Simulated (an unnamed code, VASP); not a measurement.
**One calculation of Al2O3, two programs**

```
Al O
1.0
     1.49411    0.86262    5.71797
    -1.49411    0.86262    5.71797
     0.00000   -1.72524    5.71797
Al O
2 3
Cartesian
  -0.0707 -0.0707 13.9436
  0.0000 0.0000 5.2604
  0.0000 0.0000 16.6712
  0.0000 0.0000 7.1685
  0.0000 0.0000 3.3204
```

Alike in both runs: task single point; functional LDA; k mesh 12 × 12 × 12; occupations gaussian, width 0.05 eV; no spin polarisation.

|  | VASP | unnamed code |
| --- | --- | --- |
| version | VASP 6.6.1 | unnamed code |
| potentials or method | VASP PAW LDA potentials, release 64 (Al, O) | scalar-relativistic, plane waves, PAW |
| plane-wave cutoff (eV) | 600 | 420 |
| valence electrons in the cell | 24 | 24 |

|  | VASP | unnamed code | unnamed code less VASP |
| --- | --- | --- | --- |
| gap on the k mesh at the Fermi level (eV) | 4.37 | 4.37 | -0.005 |
| least direct gap on the mesh (eV) | 4.37 | 4.37 | -0.005 |
| pressure (GPa) | 1.9 | 1.3 | -0.65 |
| traceless stress, the component that is largest in VASP (GPa) | -3.19 | -2.76 | +0.432 |
| rms of the force components (eV/Å) | 0.795 | 0.786 | -0.0094 |

LDA's correlation is that of Perdew and Zunger in VASP and of Perdew and Wang (1992) in the unnamed code. Atom by atom the forces differ by 0.015 eV/Å (rms over components).

Cost of the runs:

- unnamed code: 20 s of wall time on 2 threads of a virtual AMD Turin (Zen 5), started by `dft run input.yaml --threads 2 --pin off --max-ram 5120MiB --backend cpu --events-out ev --progress --plain --runs-dir out`.

Each run was timed once on a shared host, so it is rough. A run may also have computed things that aren't shown. The unnamed code was a development build. These times show the scale of the cost.
